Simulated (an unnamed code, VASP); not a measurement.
## Two plane-wave programs on Hf2NO

```
Hf N O
1.0
     1.62664    0.93914    5.21822
    -1.62664    0.93914    5.21822
     0.00000   -1.87828    5.21822
Hf N O
2 1 1
Direct
  0.25728 0.25728 0.25728
  0.74272 0.74272 0.74272
  0.00000 0.00000 0.00000
  0.50000 0.50000 0.50000
```

Change from the starting cell: species swapped into the KPrO2 type (R-3m, No. 166).

Alike in both runs: functional PBE; k mesh 18 × 18 × 18; occupations gaussian, width 0.1 eV; no spin polarisation.

The unnamed code relaxed the structure, and its values are those at the end. VASP's run is a single point on that final structure, the one shown.

|  | VASP | unnamed code |
| --- | --- | --- |
| version | VASP 6.6.1 | unnamed code |
| potentials or method | VASP PAW PBE potentials, release 64 (Hf_pv, N, O) | scalar-relativistic, plane waves, PAW |
| plane-wave cutoff (eV) | 520 | 420 |
| valence electrons in the cell | 31 | 63 |

The unnamed code gave:

```
gap on the k mesh at the Fermi level (eV) : none
pressure (GPa)                            : 0.0
rms of the force components (eV/Å)        : 0.001
```

Q: Which values does VASP return?

A: gap on the k mesh at the Fermi level (eV): none; pressure (GPa): -2.6; rms of the force components (eV/Å): 0.003.

A gap of «none» marks a metal or a gap that the smearing closes. VASP's potentials hold 31 valence electrons a cell and the unnamed code's 63, so a difference there can come from the potentials and not from the codes.

Neither program's run includes spin-orbit coupling.

How long it took:

- unnamed code: 12 min of wall time on 1 thread of an Intel Xeon Platinum 8259CL (Skylake/Cascade Lake), started by `dft run input.yaml --threads 1 --pin off --max-ram 2560MiB --backend cpu --events-out ev --progress --plain --runs-dir out`.

Each time is that of a single run on a shared host, so it is rough. The unnamed code's time covers its whole relaxation, of 13 steps. The unnamed code was a development build.
